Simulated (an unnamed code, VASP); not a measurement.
**One calculation of BN, two programs**

```
B N
1.0
     2.34900    0.00000    0.00000
    -1.17450    2.03429    0.00000
     0.00000    0.00000   28.00000
B N
1 1
Direct
  0.33333 0.66667 0.50511
  0.66667 0.33333 0.49489
```

Alike in both runs: task single point; functional LDA; k mesh 12 × 12 × 1; occupations gaussian, width 0.02 eV; no spin polarisation.

```csv
,VASP,unnamed code
version,VASP 6.6.1,unnamed code
potentials or method,"VASP PAW LDA potentials, release 64 (B, N), cutoff 520 eV","scalar-relativistic, plane waves, PAW"
valence electrons in the cell,8,8
```

```csv
,VASP,unnamed code,unnamed code less VASP
gap on the k mesh at the Fermi level (eV),3.29,3.31,+0.017
least direct gap on the mesh (eV),3.67,3.68,+0.004
rms of the force components (eV/Å),2.269,2.271,+0.0024
```

LDA's correlation is that of Perdew and Zunger in VASP and of Perdew and Wang (1992) in the unnamed code. Atom by atom the forces differ by 0.002 eV/Å (rms over components).

Cost of the runs:

|  | VASP | unnamed code |
| --- | --- | --- |
| wall time | not given | 1.6 s |
| run on | 1 core | 1 thread |
| processor | Intel Xeon Platinum 8375C (Ice Lake) | Intel Xeon 6975P-C (Granite Rapids) |
| launch command | `mpirun -np 1 vasp_std > vasp.out` | `dft run input.yaml --threads 1 --pin off --max-ram 3072MiB --backend cpu --events-out ev --progress --plain --runs-dir out` |

Each time is that of a single run on a host shared with other jobs, which can slow it. A run may also have computed things that aren't shown. The unnamed code was a development build.
